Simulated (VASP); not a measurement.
A run of VASP 6.6.1 is set up as follows.

Contents of INCAR:

```
PREC = Accurate ; ENCUT = 500
EDIFF = 1E-6 ; ISMEAR = 0
SIGMA = 0.2 ; LREAL = False
LASPH = True ; NELM = 120
ALGO = Normal ; ISIF = 2
LWAVE = False ; LCHARG = False
GGA = PE ; NBANDS = 31
GGA_COMPAT = False
```

The input KPOINTS:

```
Automatic mesh
0
Gamma
  4 4 3
```

Contents of POSCAR:

```
Si5PdW
1.0
    4.4171293869      0.0000000000      0.0000000000
    0.0000000000      4.4171293869      0.0000000000
    0.0000000000      0.0000000000      5.6474333954
Si Pd W
5 1 1
Direct
    0.5000000000      0.0000000000      0.5074393900
    0.0000000000      0.5000000000      0.5074393900
    0.5000000000      0.5000000000      0.2581816071
    0.5000000000      0.0000000000      1.0088525180
    0.0000000000      0.5000000000      1.0088525180
    0.0000000000      0.0000000000      0.7581180500
    0.0000000000      0.0000000000      0.2581180768
```

Potentials or basis: VASP PAW PBE potentials, release 64 (Si, Pd, W_sv).

Run with:

```bash
$ cat potpaw_PBE.64/Si/POTCAR potpaw_PBE.64/Pd/POTCAR potpaw_PBE.64/W_sv/POTCAR > POTCAR
$ mpirun -np 1 vasp_std > vasp.out
```

Question: Estimate the band gap on the k mesh.

Answer: Zero (bands 22 and 23 overlap by 0.71 eV).

Question: Predict the pressure.

Answer: 0.1 GPa.

Question: Predict the largest force.

Answer: 0.004 eV/Å.

Forces on the atoms (eV/Å):
```
Si   0.000  0.000 -0.004
Si   0.000  0.000 -0.004
Si   0.000  0.000 -0.001
Si   0.000  0.000  0.004
Si   0.000  0.000  0.004
Pd   0.000  0.000  0.000
W    0.000  0.000  0.001
```

Caveat: the k points lie up to 0.37 Å⁻¹ apart, too coarse for converged energies and pressures of a metal; spin-orbit coupling is left out, which moves the levels of the heavy elements.

Run time: the PBE single point behind this (7 atoms in its input) took 32 s of wall time on one MPI rank of Intel Xeon (Emerald Rapids). The host was shared, so the time is rough.
